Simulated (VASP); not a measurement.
# Li33F32 (a cell with a defect) in VASP: relaxation of the atoms with PBEsol

Aim: the relaxation of the atoms of Li33F32 (a cell with a defect) with PBEsol.

Program: VASP 6.6.1. These are calculated values, not measurements. Logs are shortened: lines on timing, memory, paths and dates and some standing lists are left out, and cuts for length are marked.

### 1 The cell of the first run

The cell holds a defect, 65 atoms: a = 8.015 Å, b = 8.015 Å, c = 8.015 Å, α = 90.00°, β = 90.00°, γ = 90.00°.

### 2 Relaxation of the atoms, PBEsol

Input file INCAR:

```
PREC = Accurate ; ENCUT = 520
EDIFF = 1E-6 ; ISMEAR = -1
SIGMA = 0.05 ; LREAL = Auto
LASPH = T ; NELM = 80
ALGO = Normal ; ISIF = 2
LWAVE = F ; LCHARG = F
GGA = PS ; IBRION = 2
NSW = 100 ; EDIFFG = -0.03
NELECT = 322.0 ; ISYM = 0
LUSENCCL = F
```

Input file KPOINTS:

```
Automatic mesh
0
Gamma
  1 1 1
  0.25 0.25 0.25
```

Input file POSCAR:

```
Li33F32
1.0
    8.0151850000      0.0000000000      0.0000000000
    0.0000000000      8.0151850000      0.0000000000
    0.0000000000      0.0000000000      8.0151850000
F Li
32 33
Direct
    0.2514300000      0.9992440000      0.9974750000
    0.2502610000      0.0008150000      0.5036520000
    0.2479880000      0.5049490000      0.0048770000
    0.2481580000      0.5003890000      0.5039240000
    0.7507820000      0.9965100000      0.0005960000
    0.7509200000      0.0016200000      0.5005230000
    0.7505230000      0.5013420000      0.0001560000
    0.7496050000      0.5052710000      0.4987320000
    0.9975340000      0.2530320000      0.0006030000
    0.9977020000      0.2530820000      0.4998510000
    0.0018870000      0.7494290000      0.0023890000
    0.9979260000      0.7502970000      0.5003690000
    0.5038200000      0.2554530000      0.9978280000
    0.5024300000      0.2493920000      0.5014900000
    0.4959800000      0.7510390000      0.9977830000
    0.4983650000      0.7483420000      0.5027210000
    0.0045870000      0.9954000000      0.2519530000
    0.9992040000      0.9988600000      0.7515160000
    0.9978790000      0.5025740000      0.2513780000
    0.0006220000      0.4986920000      0.7519190000
    0.4984540000      0.0012100000      0.2515930000
    0.5023940000      0.0029610000      0.7507150000
    0.4976460000      0.4952010000      0.2546290000
    0.5003500000      0.5017590000      0.7508060000
    0.2518540000      0.2515710000      0.2521650000
    0.2478500000      0.2482770000      0.7486500000
    0.2506130000      0.7498320000      0.2512930000
    0.2509730000      0.7499630000      0.7493400000
    0.7512170000      0.2491060000      0.2485770000
    0.7488950000      0.2541000000      0.7489530000
    0.7479870000      0.7520960000      0.2532600000
    0.7532310000      0.7510460000      0.7516960000
    0.9969120000      0.9994850000      0.0024740000
    0.9962960000      0.9970860000      0.5036890000
    0.9986890000      0.5017500000      0.9955020000
    0.9983090000      0.4993940000      0.4984670000
    0.5028640000      0.0009390000      0.0038420000
    0.5003490000      0.0022460000      0.5045020000
    0.4978250000      0.4954050000      0.0020420000
    0.3752360000      0.3740390000      0.5008300000
    0.2487880000      0.2468060000      0.9958300000
    0.2521690000      0.2428620000      0.5007400000
    0.2459210000      0.7502110000      0.0005220000
    0.2455060000      0.7521690000      0.5052000000
    0.7505950000      0.2459770000      0.0012640000
    0.7527570000      0.2481350000      0.4982010000
    0.7499410000      0.7560480000      0.9997690000
    0.7498720000      0.7497750000      0.5052530000
    0.2543030000      0.0006960000      0.2515190000
    0.2484070000      0.0027780000      0.7504510000
    0.2502970000      0.4982430000      0.2466040000
    0.2502380000      0.4991700000      0.7514920000
    0.7508350000      0.9990720000      0.2482950000
    0.7495360000      0.0012330000      0.7513470000
    0.7517140000      0.4982240000      0.2485400000
    0.7463370000      0.4997730000      0.7518850000
    0.9992010000      0.2516580000      0.2516340000
    0.0030910000      0.2510060000      0.7495520000
    0.0005340000      0.7489480000      0.2529290000
    0.0023890000      0.7483690000      0.7473630000
    0.5006690000      0.2470070000      0.2463370000
    0.5012200000      0.2501020000      0.7510210000
    0.5023580000      0.7490530000      0.2457890000
    0.4956730000      0.7467210000      0.7471040000
    0.6225110000      0.6233860000      0.5015440000
```

Potentials or basis: VASP PAW PBE potentials, release 64 (F, Li_sv).

On the command line:

```bash
$ cat potpaw_PBE.64/F/POTCAR potpaw_PBE.64/Li_sv/POTCAR > POTCAR
$ mpirun -np 1 vasp_std > vasp.out
```

OUTCAR:

```text
PREC = Accurate
   ENCUT = 520
   EDIFF = 1E-6
   ISMEAR = -1
   LREAL = Auto
   LASPH = T
   NELM = 80
   ISIF = 2
   GGA = PS
   IBRION = 2
   NSW = 100
   EDIFFG = -0.03
   NELECT = 322.0
   ISYM = 0

 ion  position               nearest neighbor table
   1  0.251  0.999  0.997-  50 1.98  41 1.98  43 2.00  37 2.02  49 2.04  33 2.04
   2  0.250  0.001  0.504-  42 1.94  50 1.98  44 1.99  38 2.00  49 2.02  34 2.04
   3  0.248  0.505  0.005-  51 1.94  43 1.97  35 2.00  39 2.00  52 2.03  41 2.07
   4  0.248  0.500  0.504-  40 1.44  52 1.98  36 2.00  44 2.02  51 2.06  42 2.06
   5  0.751  0.997  0.001-  47 1.93  33 1.97  53 1.99  37 1.99  54 2.00  45 2.00
   6  0.751  0.002  0.501-  34 1.97  46 1.98  38 2.01  54 2.01  48 2.02  53 2.02
[... 14 lines left out ...]
  21  0.498  0.001  0.252-  49 1.96  61 1.97  37 1.99  63 2.02  53 2.02  38 2.03
  22  0.502  0.003  0.751-  38 1.97  62 1.98  54 1.98  37 2.03  50 2.04  64 2.05
  23  0.498  0.495  0.255-  51 1.98  61 1.99  39 2.02  63 2.04  55 2.04
  24  0.500  0.502  0.751-  64 1.96  56 1.97  52 2.00  39 2.01  62 2.02
  25  0.252  0.252  0.252-  51 1.98  42 1.99  61 2.00  49 2.01  57 2.03  41 2.06
  26  0.248  0.248  0.749-  58 1.96  50 1.97  41 1.98  42 1.99  52 2.01  62 2.03
  27  0.251  0.750  0.251-  59 2.00  43 2.01  49 2.01  51 2.02  63 2.02  44 2.04
  28  0.251  0.750  0.749-  44 1.96  64 1.96  60 1.99  52 2.01  43 2.01  50 2.03
  29  0.751  0.249  0.249-  45 1.98  57 1.99  55 2.00  46 2.00  53 2.00  61 2.01
  30  0.749  0.254  0.749-  56 1.97  62 1.99  46 2.01  45 2.02  54 2.03  58 2.04
  31  0.748  0.752  0.253-  63 1.97  53 1.98  48 2.02  59 2.02  47 2.03  55 2.04
  32  0.753  0.751  0.752-  48 1.98  47 1.99  60 2.00  54 2.01  56 2.01  64 2.06
  33  0.997  0.999  0.002-   5 1.97  17 2.00  11 2.00  18 2.01   9 2.03   1 2.04
  34  0.996  0.997  0.504-   6 1.97  12 1.98  18 1.99  17 2.02   2 2.04  10 2.05
  35  0.999  0.502  0.996-  20 1.95  11 1.99   7 1.99   9 1.99   3 2.00  19 2.05
  36  0.998  0.499  0.498-  10 1.97  19 1.98   8 1.99   4 2.00  12 2.01  20 2.03
  37  0.503  0.001  0.004-  21 1.99   5 1.99  15 2.00   1 2.02  22 2.03  13 2.04
  38  0.500  0.002  0.505-  22 1.97  14 1.98   2 2.00   6 2.01  21 2.03  16 2.04
  39  0.498  0.495  0.002-  13 1.92   3 2.00  24 2.01  23 2.02   7 2.03  15 2.05
  40  0.375  0.374  0.501-  14 1.43   4 1.44  42 1.44  62 2.46  52 2.46  51 2.48  61 2.49
  41  0.249  0.247  0.996-  26 1.98   1 1.98   9 2.01  13 2.05  25 2.06   3 2.07
[... 10 lines left out ...]
  52  0.250  0.499  0.751-   4 1.98  20 2.00  24 2.00  28 2.01  26 2.01   3 2.03  40 2.46
  53  0.751  0.999  0.248-  31 1.98   5 1.99  29 2.00   6 2.02  21 2.02  17 2.03
  54  0.750  0.001  0.751-  22 1.98   5 2.00  18 2.00  32 2.01   6 2.01  30 2.03
  55  0.752  0.498  0.249-  19 1.97   7 1.99  29 2.00   8 2.01  31 2.04  23 2.04  65 2.49
  56  0.746  0.500  0.752-  30 1.97  24 1.97   7 1.99  32 2.01   8 2.03  20 2.04  65 2.45
  57  0.999  0.252  0.252-  29 1.99  10 1.99  19 2.01   9 2.01  25 2.03  17 2.05
  58  0.003  0.251  0.750-  26 1.96  20 1.99  10 2.00   9 2.01  18 2.02  30 2.04
  59  0.001  0.749  0.253-  19 1.97  17 1.98  12 1.98  27 2.00  11 2.01  31 2.02
  60  0.002  0.748  0.747-  12 1.98  28 1.99  32 2.00  20 2.00  18 2.01  11 2.04
  61  0.501  0.247  0.246-  21 1.97  23 1.99  13 1.99  25 2.00  29 2.01  14 2.05  40 2.49
  62  0.501  0.250  0.751-  13 1.98  22 1.98  30 1.99  14 2.00  24 2.02  26 2.03  40 2.46
  63  0.502  0.749  0.246-  31 1.97  15 1.99  27 2.02  21 2.02  23 2.04  16 2.06  65 2.48
  64  0.496  0.747  0.747-  16 1.96  28 1.96  24 1.96  15 2.01  22 2.05  32 2.06  65 2.43
  65  0.623  0.623  0.502-   8 1.39  16 1.41  48 1.44  64 2.43  56 2.45  63 2.48  55 2.49

IMPORTANT INFORMATION: All symmetrisations will be switched off!
NOSYMM: (Re-)initialisation of all symmetry stuff for point group C_1.

----------------------------------------------------------------------------------------

                                     Primitive cell

  volume of cell :     514.9211

  direct lattice vectors                    reciprocal lattice vectors
     8.015185000  0.000000000  0.000000000     0.124763184  0.000000000  0.000000000
     0.000000000  8.015185000  0.000000000     0.000000000  0.124763184  0.000000000
     0.000000000  0.000000000  8.015185000     0.000000000  0.000000000  0.124763184

  length of vectors
     8.015185000  8.015185000  8.015185000     0.124763184  0.124763184  0.124763184

  position of ions in fractional coordinates (direct lattice)
     0.251430000  0.999244000  0.997475000
     0.250261000  0.000815000  0.503652000
     0.247988000  0.504949000  0.004877000
     0.248158000  0.500389000  0.503924000
     0.750782000  0.996510000  0.000596000
     0.750920000  0.001620000  0.500523000
[... 57 lines left out ...]
     0.495673000  0.746721000  0.747104000
     0.622511000  0.623386000  0.501544000

[... 109 lines left out ...]
   PREC   = accura    normal or accurate (medium, high low for compatibility)
   ISTART =      0    job   : 0-new  1-cont  2-samecut
   ICHARG =      2    charge: 1-file 2-atom 10-const
   ISPIN  =      1    spin polarized calculation?
   LNONCOLLINEAR =      F non collinear calculations
   LSORBIT =      F    spin-orbit coupling
   LASPH  =      T    aspherical Exc in radial PAW
   ENCUT  =  520.0 eV  38.22 Ry    6.18 a.u.  14.90 14.90 14.90*2*pi/ulx,y,z
   NELM   =     80;   NELMIN=  2; NELMDL= -5     # of ELM steps
   EDIFF  = 0.1E-05   stopping-criterion for ELM
   LREAL  =      T    real-space projection
   EDIFFG = -.3E-01   stopping-criterion for IOM
   NSW    =    100    number of steps for IOM
   IBRION =      2    ionic relax: 0-MD 1-quasi-New 2-CG
   NFREE  =      1    steps in history (QN), initial steepest desc. (CG)
   ISIF   =      2    stress and relaxation
   ISYM   =      0    0-nonsym 1-usesym 2-fastsym
   POTIM  = 0.5000    time-step for ionic-motion
   TEBEG  =    0.0;   TEEND  =   0.0 temperature during run
   PSTRESS=    0.0 pullay stress
   NELECT =     322.0000    total number of electrons
   NUPDOWN=      -1.0000    fix difference up-down
   EMIN   =  10.00;   EMAX   =-10.00  energy-range for DOS
   EFERMI =   0.00;   METHOD = LEGACY
   ISMEAR =    -1;   SIGMA  =   0.05  broadening in eV -4-tet -1-fermi 0-gaus
   EFERMI_NEDOS =   21; number of points for ismear=-14 and -15
   IALGO  =     38    algorithm
   IMIX   =      4    mixing-type and parameters
     AMIX     =   0.40;   BMIX     =  1.00
     AMIX_MAG =   1.60;   BMIX_MAG =  1.00
  volume/ion in A,a.u.               =       7.92        53.46
  Fermi-wavevector in a.u.,A,eV,Ry     =   1.399952  2.645526 26.665602  1.959866
  Thomas-Fermi vector in A             =   2.522961
   LORBIT       =      0    0 simple, 1 ext, 2 COOP (PROOUT), +10 PAW based schemes
   GGA     = PS    functional components
   LHFCALC =     F    Hartree Fock is set to
   AEXX    =    0.0000 exact exchange contribution
   IVDW    =     0    specifies the selected vdW correction
   LEPSILON=     F    determine dielectric tensor
   LRPA    =     F    only Hartree local field effects (RPA)
 conjugate gradient relaxation of ions
 non-spin polarized calculation
  energy-cutoff  :      520.00
  volume of cell :      514.92
 maximum number of plane-waves:     13823
   NGX = 29   NGY = 29   NGZ = 29

--------------------------------------- Ionic step        1  -------------------------------------------

 number of electron     321.9999833 magnetization

 Free energy of the ion-electron system (eV)
  ---------------------------------------------------
  ext. energy  EPLUGINS =         0.00000000
  ---------------------------------------------------
  free energy    TOTEN  =      -313.86744777 eV

  energy without entropy =     -313.86744777  energy(sigma->0) =     -313.86744777

------------------------ aborting loop because EDIFF is reached ----------------------------------------

  FORCE on cell =-STRESS in cart. coord.  units (eV):
  Direction    XX          YY          ZZ          XY          YZ          ZX
  --------------------------------------------------------------------------------------
  -------------------------------------------------------------------------------------
  Total       15.9309861     15.6847114     -6.5920466    -12.6130985      0.3337478     -0.1239584
  in kB       49.5692776     48.8029934    -20.5111590    -39.2456671      1.0384565     -0.3856968
  external PRESSURE =      25.9537040 kB  Pullay stress =       0.0000000 kB
[... 278 lines left out ...]
  FREE ENERGIE OF THE ION-ELECTRON SYSTEM (eV)
  ---------------------------------------------------
  free  energy   TOTEN  =      -318.6288691311 eV

  energy  without entropy=     -318.6288691311  energy(sigma->0) =     -318.62886913

[... ionic steps 4 to 15 ...]

--------------------------------------- Ionic step       16  -------------------------------------------

 number of electron     321.9999720 magnetization

------------------------ aborting loop because EDIFF is reached ----------------------------------------
[... 193 lines left out ...]
--------------------------------------- Ionic step       18  -------------------------------------------

 number of electron     321.9999704 magnetization

 Free energy of the ion-electron system (eV)
  ---------------------------------------------------
  ext. energy  EPLUGINS =         0.00000000
  ---------------------------------------------------
  free energy    TOTEN  =      -320.01786350 eV

  energy without entropy =     -320.01786350  energy(sigma->0) =     -320.01786350

 E-fermi :   0.4304     XC(G=0): -10.2916

 val. band max:       -0.9452037348   @ k =   0.2500  -0.2500   0.2500
 cond. band min:       8.4718873927   @ k =   0.2500  -0.2500   0.2500
 fundamental gap:      9.4170911276
 Fermi energy:         0.4303899788

 k-point     1 :       0.2500    0.2500    0.2500
  band No.  band energies     occupation
      1     -41.9150      2.00000
      2     -41.6559      2.00000
      3     -41.3096      2.00000
      4     -41.2451      2.00000
      5     -41.2235      2.00000
      6     -41.0298      2.00000
[... 693 lines left out ...]
    172      10.5174      0.00000
    173      10.6453      0.00000
 [bands above 173 left out]

------------------------ aborting loop because EDIFF is reached ----------------------------------------

  FORCE on cell =-STRESS in cart. coord.  units (eV):
  Direction    XX          YY          ZZ          XY          YZ          ZX
  --------------------------------------------------------------------------------------
  -------------------------------------------------------------------------------------
  Total        3.3950290      3.3856944     -6.7394750     -0.0394059     -0.0280957     -0.0362885
  in kB       10.5636356     10.5345913    -20.9698825     -0.1226114     -0.0874198     -0.1129117
  external PRESSURE =       0.0427815 kB  Pullay stress =       0.0000000 kB
[... 80 lines left out ...]
  FREE ENERGIE OF THE ION-ELECTRON SYSTEM (eV)
  ---------------------------------------------------
  free  energy   TOTEN  =      -320.0178635004 eV

  energy  without entropy=     -320.0178635004  energy(sigma->0) =     -320.01786350

 reached required accuracy - stopping structural energy minimisation
```

It took 33 min on 1 × NVIDIA H100 80GB with 1 thread of AMD EPYC 7R13 (Zen 3), shared host; peak memory 1.6 GiB.

What came out:

```
Free energy                  : -320.0179 eV
Energy gained by relaxing    : 94.6 meV/atom
Ionic steps                  : 18
Largest force after relaxing : 0.024 eV/Å
```

Forces on the atoms (eV/Å):
```
F    0.001  0.003 -0.001
F    0.012 -0.014  0.001
F    0.000 -0.001  0.000
F   -0.022  0.000 -0.002
F   -0.002 -0.003 -0.001
F   -0.012 -0.006 -0.002
F    0.000 -0.002  0.004
F    0.021  0.004 -0.003
F    0.005  0.002  0.000
F   -0.001  0.014  0.001
F   -0.001  0.002 -0.003
F    0.006 -0.013 -0.003
F    0.002 -0.002  0.002
F   -0.017  0.005  0.000
F   -0.001 -0.001  0.001
F    0.013 -0.010 -0.004
F    0.001 -0.001 -0.001
F    0.000  0.000  0.004
F    0.000  0.001  0.009
F    0.000  0.001 -0.013
F   -0.003 -0.002  0.003
F   -0.001 -0.004 -0.008
F    0.003  0.000  0.001
F    0.001  0.001  0.012
F   -0.003 -0.003  0.002
F    0.000 -0.005 -0.001
F    0.005 -0.003 -0.006
F    0.003 -0.001 -0.005
F   -0.006  0.007 -0.006
F   -0.004  0.002  0.001
F    0.003  0.002 -0.003
F   -0.001 -0.003 -0.007
Li   0.001  0.002 -0.002
Li  -0.004  0.005  0.002
Li   0.001 -0.001  0.002
Li   0.000  0.000  0.000
Li  -0.002 -0.003 -0.001
Li   0.002  0.000 -0.002
Li   0.001  0.002  0.007
Li   0.016 -0.008  0.003
Li  -0.009 -0.004  0.004
Li   0.002  0.020 -0.003
Li   0.003  0.000 -0.002
Li   0.003 -0.001 -0.004
Li   0.001  0.000 -0.001
Li   0.001 -0.003  0.002
Li   0.007  0.002  0.002
Li  -0.012 -0.003 -0.006
Li  -0.003 -0.006 -0.009
Li  -0.002 -0.005  0.007
Li  -0.001  0.001  0.001
Li   0.002 -0.001  0.006
Li   0.000  0.008 -0.002
Li   0.002  0.003  0.002
Li  -0.002 -0.001 -0.002
Li   0.003  0.001  0.008
Li  -0.010  0.001 -0.003
Li  -0.004 -0.006  0.004
Li   0.008  0.001 -0.007
Li   0.006  0.002  0.006
Li  -0.001  0.003  0.002
Li   0.000  0.000  0.003
Li  -0.001  0.003 -0.002
Li   0.002  0.001  0.004
Li  -0.015  0.016  0.010
```

The path:
```
step  energy change (eV)  largest force (eV/Å)  pressure (GPa)
   1              0.0000                6.7248            2.60
   2             -4.7579                1.9147            0.00
   3             -4.7614                2.0813            0.00
   4             -5.5829                0.8966            0.00
   5             -5.7500                0.7550            0.14
   6             -5.9566                0.4558            0.03
   7             -5.9940                0.5832            0.03
   8             -6.0686                0.2988           -0.06
   9             -6.0741                0.3624           -0.07
  10             -6.1188                0.1897           -0.07
  11             -6.1271                0.2660           -0.05
  12             -6.1422                0.1026            0.01
  13             -6.1423                0.1006            0.01
  14             -6.1470                0.0487            0.01
  15             -6.1479                0.0579            0.01
  16             -6.1495                0.0450            0.01
  17             -6.1496                0.0576            0.01
  18             -6.1504                0.0242            0.00
```

Levels at points of the mesh, in eV from the Fermi level:
| k point | band 158 | band 159 | band 160 | band 161 | band 162 | band 163 | band 164 | band 165 |
| --- | --- | --- | --- | --- | --- | --- | --- | --- |
| (0.25, 0.25, 0.25) | -1.44 | -1.42 | -1.39 | -1.38 | 8.06 | 8.86 | 8.91 | 9.29 |

Caveat: the cell carries a net charge on a neutralising background, which shifts energy and pressure; the cell is charged against a uniform background, so pressure and absolute levels hang on convention; the cutoff is under 1.25 times the usual one of these potentials, so pressure, stress and relaxed cells hold a basis-set (Pulay) error; the PAW data sets were made with another functional, which shifts forces and pressure a little.
